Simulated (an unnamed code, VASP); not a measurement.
Ta in VASP and in the unnamed code

```
CELL_PARAMETERS angstrom
4.54928 0.00000 0.00000
-2.27464 3.93980 0.00000
0.00000 0.00000 4.82990
ATOMIC_POSITIONS crystal
Ta 0.00000 0.00000 0.25000
Ta 0.00000 0.00000 0.75000
Ta 0.33333 0.66667 0.75000
Ta 0.66667 0.33333 0.25000
```

Alike in both runs: functional PBEsol; k mesh 12 × 12 × 10; occupations gaussian, width 0.1 eV; no spin polarisation.

The unnamed code relaxed the structure, and its values are those at the end. VASP's run is a single point on that final structure, the one shown.

```csv
,VASP,unnamed code
version,VASP 6.6.1,unnamed code
potentials or method,"VASP PAW PBE potentials, release 64 (Ta_sv_GW)","scalar-relativistic, plane waves, PAW"
plane-wave cutoff (eV),500,420
valence electrons in the cell,52,52
```

The unnamed code gave:

```
gap on the k mesh at the Fermi level (eV) : none
pressure (GPa)                            : 0.0
```

Which values does VASP return?

gap on the k mesh at the Fermi level (eV): none; pressure (GPa): -0.9.

VASP's potentials were made for PBE, not for PBEsol. A gap of «none» marks a metal or a gap that the smearing closes. With one functional, cell and mesh, what is left measures potentials, basis and numerics.

Spin-orbit coupling is off throughout.
